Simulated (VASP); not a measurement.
# Sc (P6_3/mmc) in VASP: notebook

The runs below take Sc through single point, with r2SCAN, r2SCAN+U.

Program: VASP 6.6.1. These are calculated values, not measurements. Logs are shortened: lines on timing, memory, paths and dates and some standing lists are left out, and cuts for length are marked.

## (1) The cell of the first run

Symmetry: P6_3/mmc, No. 194, hexagonal system. The conventional cell has a = 3.362 Å, b = 3.362 Å, c = 5.358 Å, α = 90.00°, β = 90.00°, γ = 120.00°. Within 4.4 Å of Sc (site symmetry -6m2) lie 12 Sc at 3.31 to 3.36 Å.

## (2) Single point, r2SCAN

The input, POSCAR:

```
Sc
1.0
    3.3621850000      0.0000000000      0.0000000000
   -1.6810930000      2.9117400000      0.0000000000
    0.0000000000      0.0000000000      5.3580570000
Sc
2
Direct
    0.3333300000      0.6666700000      0.2500000000
    0.6666600000      0.3333300000      0.7500000000
```

The input, INCAR.step1:

```
  PREC = Accurate
  ENCUT = 550
  ISMEAR = -4
  SIGMA = 0.1
  LREAL = F
  LASPH = T
  NELM = 120
  NBANDS = 18
  GGA = PE
  ALGO = Normal
  EDIFF = 1E-5
  LWAVE = T
  LCHARG = F
  GGA_COMPAT = F
```

The input, INCAR.step2:

```
  PREC = Accurate
  ENCUT = 550
  EDIFF = 1E-6
  ISMEAR = -4
  SIGMA = 0.1
  LREAL = F
  LASPH = T
  NELM = 120
  ALGO = Normal
  ISIF = 2
  LWAVE = F
  LCHARG = F
  METAGGA = R2SCAN
  LMIXTAU = T
  NBANDS = 18
  ISTART = 1
  GGA_COMPAT = F
```

The input, KPOINTS:

```
Automatic mesh
0
Gamma
  6 6 4
```

Potentials or basis: VASP PAW PBE potentials, release 64 (Sc_sv).

Launch:

```console
$ cat potpaw_PBE.64/Sc_sv/POTCAR > POTCAR
$ cp INCAR.step1 INCAR
$ mpirun -np 1 vasp_std > vasp.out
$ cp INCAR.step2 INCAR
$ mpirun -np 1 vasp_std > vasp.out
```

OUTCAR:

```text
PREC = Accurate
   ENCUT = 550
   EDIFF = 1E-6
   ISMEAR = -4
   LREAL = F
   LASPH = T
   NELM = 120
   ISIF = 2
   METAGGA = R2SCAN
   ISTART = 1

 ion  position               nearest neighbor table
   1  0.333  0.667  0.250-   2 3.31   2 3.31   2 3.31   2 3.31   2 3.31   2 3.31
   2  0.667  0.333  0.750-   1 3.31   1 3.31   1 3.31   1 3.31   1 3.31   1 3.31

  LATTYP: Found a hexagonal cell.
 ALAT       =     3.3621850000
 C/A-ratio  =     1.5936234919

  Lattice vectors:

 A1 = (   3.3621850000,   0.0000000000,   0.0000000000)
 A2 = (  -1.6810930000,   2.9117400000,   0.0000000000)
 A3 = (   0.0000000000,   0.0000000000,   5.3580570000)

Analysis of symmetry for initial positions (statically):
=====================================================================
 Subroutine PRICEL returns:
 Original cell was already a primitive cell.

 Routine SETGRP: Setting up the symmetry group for a
 hexagonal supercell.

 Subroutine GETGRP returns: Found  8 space group operations
 (whereof  2 operations were pure point group operations)
 out of a pool of 24 trial point group operations.

The static configuration has the point symmetry C_2 .
 The point group associated with its full space group is D_2h.

Analysis of symmetry for dynamics (positions and initial velocities):
=====================================================================
 Subroutine PRICEL returns:
 Original cell was already a primitive cell.

 Routine SETGRP: Setting up the symmetry group for a
 hexagonal supercell.

 Subroutine GETGRP returns: Found  8 space group operations
 (whereof  2 operations were pure point group operations)
 out of a pool of 24 trial point group operations.

The dynamic configuration has the point symmetry C_2 .
 The point group associated with its full space group is D_2h.

 Subroutine INISYM returns: Found  8 space group operations
 (whereof  2 operations are pure point group operations),
 and found     1 'primitive' translations

----------------------------------------------------------------------------------------

                                     Primitive cell

  volume of cell :      52.4544

  direct lattice vectors                    reciprocal lattice vectors
     3.362185000  0.000000000  0.000000000     0.297425632  0.171718680  0.000000000
    -1.681093000  2.911740000  0.000000000     0.000000000  0.343437257  0.000000000
     0.000000000  0.000000000  5.358057000     0.000000000  0.000000000  0.186634819

  length of vectors
     3.362185000  3.362187309  5.358057000     0.343437493  0.343437257  0.186634819

  position of ions in fractional coordinates (direct lattice)
     0.333330000  0.666670000  0.250000000
     0.666660000  0.333330000  0.750000000

  ion indices of the primitive-cell ions
   primitive index   ion index
                 1           1
                 2           2

----------------------------------------------------------------------------------------

 KPOINTS: Automatic mesh

Automatic generation of k-mesh.
 Grid dimensions read from file:
 generate k-points for:    6    6    4

 Generating k-lattice:

  Cartesian coordinates                     Fractional coordinates (reciprocal lattice)
     0.049570939  0.028619780  0.000000000     0.166666667  0.000000000  0.000000000
     0.000000000  0.057239543  0.000000000     0.000000000  0.166666667  0.000000000
     0.000000000  0.000000000  0.046658705     0.000000000  0.000000000  0.250000000

  Length of vectors
     0.057239582  0.057239543  0.046658705

  Shift w.r.t. Gamma in fractional coordinates (k-lattice)
     0.000000000  0.000000000  0.000000000

 TETIRR: Found    372 inequivalent tetrahedra from      864

 Subroutine IBZKPT returns following result:
 ===========================================

 Found     39 irreducible k-points:

 Following reciprocal coordinates:
            Coordinates               Weight
  0.000000  0.000000  0.000000      1.000000
  0.166667  0.000000  0.000000      4.000000
  0.000000  0.166667  0.000000      2.000000
  0.333333  0.000000  0.000000      4.000000
  0.000000  0.333333  0.000000      2.000000
  0.500000 -0.000000  0.000000      2.000000
[... 16 lines left out ...]
  0.333333  0.166667  0.250000      8.000000
 -0.166667  0.500000  0.250000      8.000000
 [... further k-points ...]
   k-points           NKPTS =     39   k-points in BZ     NKDIM =     39   number of bands    NBANDS=     18
   number of dos      NEDOS =    301   number of ions     NIONS =      2
   total plane-waves  NPLWV =  32928
   dimension x,y,z NGX =    28 NGY =   28 NGZ =   42
   dimension x,y,z NGXF=    56 NGYF=   56 NGZF=   84
   ions per type =               2
   NGX,Y,Z   is equivalent  to a cutoff of  13.84, 13.84, 13.03 a.u.
   NGXF,Y,Z  is equivalent  to a cutoff of  27.69, 27.69, 26.06 a.u.
 SYSTEM =  unknown system
   PREC   = accura    normal or accurate (medium, high low for compatibility)
   ISTART =      1    job   : 0-new  1-cont  2-samecut
   ICHARG =      0    charge: 1-file 2-atom 10-const
   ISPIN  =      1    spin polarized calculation?
   LNONCOLLINEAR =      F non collinear calculations
   LSORBIT =      F    spin-orbit coupling
   LASPH  =      T    aspherical Exc in radial PAW
   ENCUT  =  550.0 eV  40.42 Ry    6.36 a.u.   6.43  6.43 10.25*2*pi/ulx,y,z
   NELM   =    120;   NELMIN=  2; NELMDL=  0     # of ELM steps
   EDIFF  = 0.1E-05   stopping-criterion for ELM
   LREAL  =      F    real-space projection
   EDIFFG = 0.1E-04   stopping-criterion for IOM
   NSW    =      0    number of steps for IOM
   IBRION =     -1    ionic relax: 0-MD 1-quasi-New 2-CG
   NFREE  =      0    steps in history (QN), initial steepest desc. (CG)
   ISIF   =      2    stress and relaxation
   ISYM   =      2    0-nonsym 1-usesym 2-fastsym
   POTIM  = 0.5000    time-step for ionic-motion
   TEBEG  =    0.0;   TEEND  =   0.0 temperature during run
   PSTRESS=    0.0 pullay stress
   NELECT =      22.0000    total number of electrons
   NUPDOWN=      -1.0000    fix difference up-down
   EMIN   =  10.00;   EMAX   =-10.00  energy-range for DOS
   EFERMI =   0.00;   METHOD = LEGACY
   ISMEAR =    -4;   SIGMA  =   0.10  broadening in eV -4-tet -1-fermi 0-gaus
   EFERMI_NEDOS =   21; number of points for ismear=-14 and -15
   IALGO  =     38    algorithm
   IMIX   =      4    mixing-type and parameters
     AMIX     =   0.40;   BMIX     =  1.00
     AMIX_MAG =   1.60;   BMIX_MAG =  1.00
  volume/ion in A,a.u.               =      26.23       176.99
  Fermi-wavevector in a.u.,A,eV,Ry     =   1.225430  2.315727 20.431583  1.501679
  Thomas-Fermi vector in A             =   2.360468
   LORBIT       =      0    0 simple, 1 ext, 2 COOP (PROOUT), +10 PAW based schemes
   METAGGA = R2SCAN    functional components
   LHFCALC =     F    Hartree Fock is set to
   AEXX    =    0.0000 exact exchange contribution
   IVDW    =     0    specifies the selected vdW correction
   LEPSILON=     F    determine dielectric tensor
   LRPA    =     F    only Hartree local field effects (RPA)
 non-spin polarized calculation
 Fermi weights with tetrahedron method witout Bloechl corrections
  energy-cutoff  :      550.00
  volume of cell :       52.45
 maximum number of plane-waves:      1557
 NGX is ok and might be reduce to    28

 number of electron      22.0000003 magnetization

 Free energy of the ion-electron system (eV)
  ---------------------------------------------------
  ext. energy  EPLUGINS =         0.00000000
  ---------------------------------------------------
  free energy    TOTEN  =       -22.61959738 eV

  energy without entropy =      -22.61959738  energy(sigma->0) =      -22.61959738

 E-fermi :   3.3612     XC(G=0): -10.3410

 val. band max:        3.3723570906   @ k =   0.0000   0.5000   0.5000
 cond. band min:       3.3722598756   @ k =   0.5000  -0.0000   0.5000
 fundamental gap:     -0.0000972150
 Fermi energy:         3.3612220090

 k-point     1 :       0.0000    0.0000    0.0000
  band No.  band energies     occupation
      1     -48.3229      2.00000
      2     -48.2708      2.00000
      3     -26.1303      2.00000
      4     -25.8384      2.00000
      5     -25.8383      2.00000
      6     -25.7886      2.00000
[... 10 lines left out ...]
     17       5.8898      0.00000
     18       5.8899      0.00000

 k-point     2 :       0.1667    0.0000    0.0000
  band No.  band energies     occupation
      1     -48.3127      2.00000
      2     -48.2668      2.00000
      3     -26.1010      2.00000
      4     -25.8968      2.00000
      5     -25.8572      2.00000
      6     -25.8485      2.00000
[... 10 lines left out ...]
     17       5.7076      0.00000
     18       5.8951      0.00000

 k-point     3 :       0.0000    0.1667    0.0000
  band No.  band energies     occupation
      1     -48.3127      2.00000
      2     -48.2668      2.00000
      3     -26.1010      2.00000
      4     -25.8967      2.00000
      5     -25.8573      2.00000
      6     -25.8484      2.00000
[... 10 lines left out ...]
     17       5.7076      0.00000
     18       5.8950      0.00000

 k-point     4 :       0.3333    0.0000    0.0000
  band No.  band energies     occupation
      1     -48.2906      2.00000
      2     -48.2607      2.00000
      3     -26.0304      2.00000
      4     -26.0157      2.00000
      5     -25.9626      2.00000
      6     -25.8929      2.00000
[... 375 lines left out ...]
      4     -25.9711      2.00000
      5     -25.9232      2.00000
      6     -25.8851      2.00000
[... 10 lines left out ...]
     17       6.5493      0.00000
     18       6.6318      0.00000

 k-point    23 :       0.3333    0.1667    0.2500
  band No.  band energies     occupation
      1     -48.2747      2.00000
      2     -48.2625      2.00000
      3     -26.0703      2.00000
      4     -26.0340      2.00000
      5     -25.9475      2.00000
      6     -25.9063      2.00000
[... 10 lines left out ...]
     17       6.8630      0.00000
     18       7.3454      0.00000

 k-point    24 :      -0.1667    0.5000    0.2500
  band No.  band energies     occupation
      1     -48.2747      2.00000
      2     -48.2625      2.00000
      3     -26.0702      2.00000
      4     -26.0339      2.00000
      5     -25.9475      2.00000
      6     -25.9064      2.00000
[... 10 lines left out ...]
     17       6.8630      0.00000
     18       7.3454      0.00000

 [... further k-points ...]

------------------------ aborting loop because EDIFF is reached ----------------------------------------

  FORCE on cell =-STRESS in cart. coord.  units (eV):
  Direction    XX          YY          ZZ          XY          YZ          ZX
  --------------------------------------------------------------------------------------
  -------------------------------------------------------------------------------------
  Total       -0.6640531     -0.6632049     -0.9372758      0.0000001      0.0000000      0.0000000
  in kB      -20.2829850    -20.2570769    -28.6283597      0.0000035      0.0000000      0.0000000
  external PRESSURE =     -23.0561405 kB  Pullay stress =       0.0000000 kB

 VOLUME and BASIS-vectors are now :
 -----------------------------------------------------------------------------
  energy-cutoff  :      550.00
  volume of cell :       52.45
      direct lattice vectors                 reciprocal lattice vectors
     3.362185000  0.000000000  0.000000000     0.297425632  0.171718680  0.000000000
    -1.681093000  2.911740000  0.000000000     0.000000000  0.343437257  0.000000000
     0.000000000  0.000000000  5.358057000     0.000000000  0.000000000  0.186634819

 POSITION                                       TOTAL-FORCE (eV/Angst)
 -----------------------------------------------------------------------------------
     -0.00002      1.94117      1.33951        -0.000000      0.000445     -0.000000
      1.68108      0.97057      4.01854         0.000000     -0.000445      0.000000
 -----------------------------------------------------------------------------------
    total drift:                                0.000000      0.000000     -0.000000

  FREE ENERGIE OF THE ION-ELECTRON SYSTEM (eV)
  ---------------------------------------------------
  free  energy   TOTEN  =       -22.6195973834 eV

  energy  without entropy=      -22.6195973834  energy(sigma->0) =      -22.61959738
```

Wall time 4.6 min (1 thread of Intel Xeon (Emerald Rapids), shared host); peak memory 0.2 GiB.

Results:

```yaml
Free_energy: -22.6196 eV
Pressure: -2.3 GPa
Band_gap_on_the_k_mesh: zero (bands 11 and 12 overlap by 1.35 eV)
```

Caveat: the PAW data sets were made with another functional, which shifts forces and pressure a little; tetrahedron occupations give inexact forces and stress in metals.

## (3) Single point, r2SCAN+U

POSCAR is that of step 2.

The input, INCAR.step1:

```
SYSTEM = Sc
PREC     = Accurate       ! precision mode
ENCUT    = 550            ! plane-wave cutoff, eV
ISMEAR   = -1             ! smearing method
SIGMA    = 0.1            ! smearing width, eV
LREAL    = .False.        ! projectors in reciprocal space
LASPH    = .True.         ! aspherical terms in the spheres
NELM     = 200            ! most SCF steps
LMAXMIX  = 4              ! l up to which the mixer works
LDAU     = .True.         ! DFT+U
LDAUTYPE = 2            
LDAUL    = 2              ! shell
LDAUU    = 5              ! U, eV
LDAUJ    = 0            
NBANDS   = 18             ! bands
GGA      = PE             ! functional
ALGO     = Normal         ! electronic algorithm
EDIFF    = 1E-5           ! SCF threshold, eV
LWAVE    = .True.         ! write WAVECAR
LCHARG   = .False.        ! write CHGCAR
GGA_COMPAT= .False.
```

The input, INCAR.step2:

```
SYSTEM = Sc
PREC     = Accurate       ! precision mode
ENCUT    = 550            ! plane-wave cutoff, eV
EDIFF    = 1E-6           ! SCF threshold, eV
ISMEAR   = -1             ! smearing method
SIGMA    = 0.1            ! smearing width, eV
LREAL    = .False.        ! projectors in reciprocal space
LASPH    = .True.         ! aspherical terms in the spheres
NELM     = 200            ! most SCF steps
ALGO     = Normal         ! electronic algorithm
ISIF     = 2              ! what is computed and relaxed
LWAVE    = .False.        ! write WAVECAR
LCHARG   = .False.        ! write CHGCAR
LMAXMIX  = 4              ! l up to which the mixer works
LDAU     = .True.         ! DFT+U
LDAUTYPE = 2            
LDAUL    = 2              ! shell
LDAUU    = 5              ! U, eV
LDAUJ    = 0            
LDAUPRINT= 1            
METAGGA  = R2SCAN         ! meta-GGA
LMIXTAU  = .True.       
NBANDS   = 18             ! bands
ISTART   = 1            
GGA_COMPAT= .False.
```

The input, KPOINTS:

```
regular mesh
0
Gamma
  6 6 4
  0 0 0
```

Potentials or basis: VASP PAW PBE potentials, release 64 (Sc_sv).

Launch:

```console
$ cat potpaw_PBE.64/Sc_sv/POTCAR > POTCAR
$ cp INCAR.step1 INCAR
$ mpirun -np 1 vasp_std > vasp.out
$ cp INCAR.step2 INCAR
$ mpirun -np 1 vasp_std > vasp.out
```

Run time: 3.1 min. Hardware: 1 thread of Intel Xeon (Emerald Rapids), shared host; peak memory 0.2 GiB.

Results (log left out):

| Item | Value |
| --- | --- |
| Free energy | -19.1831 eV |
| Pressure | 5.5 GPa |
| Band gap on the k mesh | zero (bands 11 and 12 overlap by 1.66 eV) |

Stress tensor (GPa, compression positive):
```
5.53 0.00 0.00
0.00 5.53 0.00
0.00 0.00 5.30
```

Levels at points of the mesh, in eV from the Fermi level:
```csv
k point,band 8,band 9,band 10,band 11,band 12,band 13,band 14,band 15
"(0.00, 0.00, 0.00)",-30.65,-6.14,-1.82,-0.61,2.29,2.29,2.42,2.74
"(0.50, 0.00, 0.00)",-30.69,-2.04,-1.55,-0.46,-0.27,1.34,2.11,2.11
"(0.00, 0.50, 0.00)",-30.69,-2.04,-1.55,-0.46,-0.27,1.34,2.11,2.11
"(0.00, 0.00, 0.50)",-30.67,-4.62,-4.62,1.28,1.28,2.24,2.24,2.24
"(0.50, 0.00, 0.50)",-30.73,-1.54,-1.54,-0.38,-0.38,1.30,1.30,3.05
"(0.00, 0.50, 0.50)",-30.73,-1.54,-1.54,-0.38,-0.38,1.30,1.30,3.05
```

Eigenvalues of the final occupation matrices:
```csv
site,spin,trace,eigenvalues
site 1 d,1,0.32,0.06 0.06 0.06 0.06 0.07
site 1 d,2,0.32,0.06 0.06 0.06 0.06 0.07
site 2 d,1,0.32,0.06 0.06 0.06 0.06 0.07
site 2 d,2,0.32,0.06 0.06 0.06 0.06 0.07
```

Caveat: the cell stands under pressure; the PAW data sets were made with another functional, which shifts forces and pressure a little; U without spin polarisation on a metal has little footing; the U is typed as a test and isn't derived for this compound.

The gap in the log of VASP goes by the Fermi energy; the results here count the filled bands.